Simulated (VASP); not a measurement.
A run of VASP 6.6.1 is set up as follows.

The input POSCAR:

```
MgS
1.0
    0.0000000000      2.8308768389      2.8308768389
    2.7932261770      0.0000000000      2.8308768389
    2.7932261770      2.8308768389      0.0000000000
Mg S
1 1
Direct
    0.0000000000      0.0000000000      0.0000000000
    0.2500000000      0.2500000000      0.2500000000
```

INCAR.step1

```
  ALGO = Normal
  EDIFF = 1E-4
  ENCUT = 520
  GGA = PE
  ISMEAR = 0
  LASPH = T
  LCHARG = F
  LREAL = F
  LWAVE = T
  NBANDS = 11
  NELM = 100
  PREC = Accurate
  SIGMA = 0.01
```

INCAR.step2

```
  ALGO = Normal
  EDIFF = 1E-6
  ENCUT = 520
  ISIF = 2
  ISMEAR = 0
  ISTART = 1
  LASPH = T
  LCHARG = T
  LELF = T
  LMIXTAU = T
  LREAL = F
  LVHAR = T
  LWAVE = F
  METAGGA = R2SCAN
  NBANDS = 11
  NELM = 100
  PREC = Accurate
  SIGMA = 0.01
```

KPOINTS

```
k-points
0
Gamma
  8 8 8
```

Potentials or basis: VASP PAW PBE potentials, release 64 (Mg, S).

The run is started by

```console
$ cat potpaw_PBE.64/Mg/POTCAR potpaw_PBE.64/S/POTCAR > POTCAR
$ cp INCAR.step1 INCAR
$ mpirun -np 1 vasp_std > vasp.out
$ cp INCAR.step2 INCAR
$ mpirun -np 1 vasp_std > vasp.out
```

Task: Predict the band gap on the k mesh.

Result: 4.18 eV.

Task: What does it give for the pressure?

Result: 0.5 GPa.

Stress tensor (GPa, compression positive):
```
0.73 0.00 0.00
0.00 0.44 0.00
0.00 0.00 0.44
```

Caveat: the cell differs from its parent crystal (uniaxial x strain -1.3%); the structure was generated, so it needn't be the stable form of MgS; the PAW data sets were made with another functional, which shifts forces and pressure a little. A k mesh can miss the band edges.

The r2SCAN single point behind this (2 atoms in its input) took 3.2 min on one MPI rank of Intel Xeon 8259CL. The host was shared with other jobs, which can slow a run.
